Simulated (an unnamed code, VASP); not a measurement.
## One calculation of BN, two programs

```
CELL_PARAMETERS angstrom
2.51151 0.00000 0.00000
-1.25576 2.17504 0.00000
0.00000 0.00000 8.37461
ATOMIC_POSITIONS crystal
B 0.33333 0.66667 0.25000
B 0.66667 0.33333 0.75000
N 0.33333 0.66667 0.75000
N 0.66667 0.33333 0.25000
```

Alike in both runs: functional PBE; k mesh 12 × 12 × 4; occupations fermi-dirac, width 0.02 eV; no spin polarisation.

The unnamed code relaxed the structure, and its values are those at the end. VASP's run is a single point on that final structure, the one shown.

```csv
,VASP,unnamed code
version,VASP 6.6.1,unnamed code
potentials or method,"VASP PAW PBE potentials, release 64 (B, N)",PAW plane waves
plane-wave cutoff (eV),600,420
valence electrons in the cell,16,16
```

The unnamed code gave:

* gap on the k mesh at the Fermi level (eV): 4.39
* pressure (GPa): 0.0

Question: Estimate VASP's values.

Answer: gap on the k mesh at the Fermi level (eV): 4.39; pressure (GPa): 0.1.

Cost of the runs:

- unnamed code: 23 s of wall time on 2 threads of an Intel Xeon 6975P-C (Granite Rapids), started by `dft run input.yaml --threads 2 --pin off --max-ram 5120MiB --backend cpu --events-out ev --progress --plain --runs-dir out`.

Each time is that of a single run on a host shared with other jobs, which can slow it. The unnamed code's time covers its whole relaxation, of 22 steps. The unnamed code was a development build. These times show the scale of the cost.
